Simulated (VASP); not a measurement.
Write the native input for VASP 6.6.1 that does the following.

```
Task                   : relaxation of cell and atoms
Functional             : PBE
Potentials or basis    : VASP PAW PBE potentials, release 64 (Mg, Si, N)
Cutoff                 : 600 eV
k mesh                 : 3 × 3 × 1
Occupations            : gaussian, width 0.15 eV
Spin                   : no spin polarisation
Dipole correction      : no
Further INCAR settings : LREAL = Auto; ALGO = Normal; EDIFF = 1e-06; IBRION = 2; EDIFFG = -0.08; NSW = 36; ISIF = 3
```

The structure of Mg5SiN2 lies in POSCAR:

```
Mg5SiN2
1.0
    2.0150000000     -5.2900000000      0.0000000000
    2.0150000000      5.2900000000      0.0000000000
    0.0000000000      0.0000000000     10.8200000000
Mg Si N
10 2 4
Direct
    0.9520000000      0.0480000000      0.8830000000
    0.9520000000      0.0480000000      0.6170000000
    0.6880000000      0.3120000000      0.9300000000
    0.6880000000      0.3120000000      0.5700000000
    0.0480000000      0.9520000000      0.3830000000
    0.0480000000      0.9520000000      0.1170000000
    0.3120000000      0.6880000000      0.4300000000
    0.3120000000      0.6880000000      0.0700000000
    0.2400000000      0.7600000000      0.7500000000
    0.7600000000      0.2400000000      0.2500000000
    0.8100000000      0.1900000000      0.7500000000
    0.1900000000      0.8100000000      0.2500000000
    0.1350000000      0.8650000000      0.9400000000
    0.1350000000      0.8650000000      0.5600000000
    0.8650000000      0.1350000000      0.4400000000
    0.8650000000      0.1350000000      0.0600000000
```

The input as run:

INCAR

```
SYSTEM = Mg5SiN2
ALGO = Normal ; EDIFF = 1E-6
EDIFFG = -0.08 ; ENCUT = 600
GGA = PE ; IBRION = 2
ISIF = 3 ; ISMEAR = 0
LASPH = .True. ; LCHARG = .False.
LREAL = Auto ; LWAVE = .False.
NELM = 80 ; NSW = 36
PREC = Accurate ; SIGMA = 0.15
```

KPOINTS

```
k-points
0
Gamma
  3 3 1
  0 0 0
```

Potentials or basis: VASP PAW PBE potentials, release 64 (Mg, Si, N).

Launch:

```console
$ cat potpaw_PBE.64/Mg/POTCAR potpaw_PBE.64/Si/POTCAR potpaw_PBE.64/N/POTCAR > POTCAR
$ mpirun -np 1 vasp_std > vasp.out
```

It gave:

```
Relaxed volume                        : 17.59 Å³/atom
Relaxed cell                          : a = 5.934 Å, b = 5.934 Å, c = 13.494 Å, α = 90.00°, β = 90.00°, γ = 143.68°
Space group after relaxing (to 0.1 Å) : Cmcm (No. 63)
Energy gained by relaxing             : 570.7 meV/atom
Ionic steps                           : 21
Pressure after relaxing               : -0.1 GPa
Largest force after relaxing          : 0.067 eV/Å
Band gap on the k mesh                : zero (bands 24 and 25 overlap by 0.59 eV)
```

Caveat: the k points lie up to 0.60 Å⁻¹ apart in the final cell, too coarse for converged energies and pressures of a metal; the volume moved by over 15 % at a fixed basis, so the end points are rough; the relaxation stopped at a loose force limit of 0.08 eV/Å, so its end isn't a converged minimum.

Wall time 49 min on 1 thread of Intel Xeon 8259CL (shared host), peak memory 0.54 GiB.
